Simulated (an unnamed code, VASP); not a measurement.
NaLaMnMoO6 in VASP and in the unnamed code

```
Na La Mn Mo O
1.0
     0.00000    3.88817    3.88817
     3.88817    0.00000    3.88817
     3.88817    3.88817    0.00000
Na La Mn Mo O
1 1 1 1 6
Direct
  0.25000 0.25000 0.25000
  0.75000 0.75000 0.75000
  0.50000 0.50000 0.50000
  0.00000 0.00000 0.00000
  0.74662 0.25338 0.25338
  0.25338 0.25338 0.74662
  0.25338 0.74662 0.25338
  0.74662 0.25338 0.74662
  0.74662 0.74662 0.25338
  0.25338 0.74662 0.74662
```

Alike in both runs: task single point; functional PBE; k mesh 6 × 6 × 6; occupations fermi-dirac, width 0.05 eV; collinear spin.

|  | VASP | unnamed code |
| --- | --- | --- |
| version | VASP 6.6.1 | unnamed code |
| potentials or method | VASP PAW PBE potentials, release 64 (Na_pv, La, Mn_pv, Mo_sv, O) | unnamed-code PAW |
| plane-wave cutoff (eV) | 520 | 420 |
| valence electrons in the cell | 81 | 85 |

The unnamed code gave:

* gap on the k mesh at the Fermi level (eV): none
* pressure (GPa): -3.5
* rms of the force components (eV/Å): 0.035
* net moment per atom (μB): 0.12
* size of the moment on the site where the two differ most (μB): 0.51

Task: Which values does VASP return?

Result: gap on the k mesh at the Fermi level (eV): none; pressure (GPa): -3.2; rms of the force components (eV/Å): 0.056; net moment per atom (μB): 0.12; size of the moment on the site where the two differ most (μB): 0.80.

Site moments also hang on the region over which each program counts them. Atom by atom the forces differ by 0.022 eV/Å (rms over components). A gap of «none» marks a metal or a gap that the smearing closes. The functional is the same, so the differences come from potentials, cutoffs and numerics. VASP's potentials hold 81 valence electrons a cell and the unnamed code's 85, so a difference there can come from the potentials and not from the codes.

Spin-orbit coupling is off throughout.

Cost of the runs:

- unnamed code: 7.1 s of wall time on 8 threads of an Arm Neoverse V1, started by `dft run input.yaml --threads 8 --pin off --max-ram 20480MiB --backend cpu --events-out ev --progress --plain --runs-dir out`.

Each time is that of a single run on a host shared with other jobs, which can slow it. A time includes anything else that the run computed. The unnamed code was a development build. These times show the scale of the cost.
